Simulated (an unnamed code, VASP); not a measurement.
**CaO in VASP and in the unnamed code**

```
Ca O
1.0
     0.00000    2.35368    2.35368
     2.35368    0.00000    2.35368
     2.35368    2.35368    0.00000
Ca O
1 1
Direct
  0.00000 0.00000 0.00000
  0.50000 0.50000 0.50000
```

Alike in both runs: task single point; functional LDA; k mesh 8 × 8 × 8; occupations gaussian, width 0.02 eV; no spin polarisation.

|  | VASP | unnamed code |
| --- | --- | --- |
| version | VASP 6.6.1 | unnamed code |
| potentials or method | VASP PAW LDA potentials, release 64 (Ca_sv, O), cutoff 600 eV | scalar-relativistic, plane waves, PAW |
| valence electrons in the cell | 16 | 16 |

```csv
,VASP,unnamed code,unnamed code less VASP
gap on the k mesh at the Fermi level (eV),3.42,3.45,+0.028
least direct gap on the mesh (eV),3.78,3.81,+0.029
pressure (GPa),0.9,0.0,-0.89
```

LDA's correlation is that of Perdew and Zunger in VASP and of Perdew and Wang (1992) in the unnamed code.

Time and hardware:

|  | VASP | unnamed code |
| --- | --- | --- |
| wall time | not given | 0.65 s |
| run on | 1 core | 2 threads |
| processor | Intel Xeon Platinum 8375C (Ice Lake) | AMD EPYC 7R13 (Zen 3) |
| launch command | `mpirun -np 1 vasp_std > vasp.out` | `dft run input.yaml --threads 2 --pin off --max-ram 32768MiB --backend cpu --events-out ev --progress --plain --runs-dir out` |

Each time is that of a single run on a host shared with other jobs, which can slow it. A run may also have computed things that aren't shown. The unnamed code was a development build. These times show the scale of the cost.
